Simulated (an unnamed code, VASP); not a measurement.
## Two plane-wave programs on K

```xyz
2
Lattice="2.4380 -4.0476 0.0000 2.4380 4.0476 0.0000 0.0000 0.0000 7.8118" Properties=species:S:1:pos:R:3 pbc="T T T"
K     2.4380   -2.5954    1.9529
K     2.4380    2.5954    5.8588
```

Alike in both runs: task single point; functional LDA; k mesh 12 × 12 × 8; occupations gaussian, width 0.15 eV; no spin polarisation.

|  | VASP | unnamed code |
| --- | --- | --- |
| version | VASP 6.6.1 | unnamed code |
| potentials or method | VASP PAW LDA potentials, release 64 (K_sv) | scalar-relativistic, plane waves, PAW |
| plane-wave cutoff (eV) | 520 | 420 |
| valence electrons in the cell | 18 | 18 |

|  | VASP | unnamed code | unnamed code less VASP |
| --- | --- | --- | --- |
| gap on the k mesh at the Fermi level (eV) | none | none | - |
| pressure (GPa) | -0.6 | -0.6 | +0.01 |

LDA's correlation is that of Perdew and Zunger in VASP and of Perdew and Wang (1992) in the unnamed code. A gap of «none» marks a metal or a gap that the smearing closes.

How long it took:

- unnamed code: 8.5 s of wall time on 1 thread (processor not recorded), started by `dft run input.yaml --threads 1 --pin off --max-ram 1228MiB --backend cpu --events-out ev --progress --plain --runs-dir out`.

Each time is that of a single run on a host shared with other jobs, which can slow it. A time includes anything else that the run computed. The unnamed code was a development build.
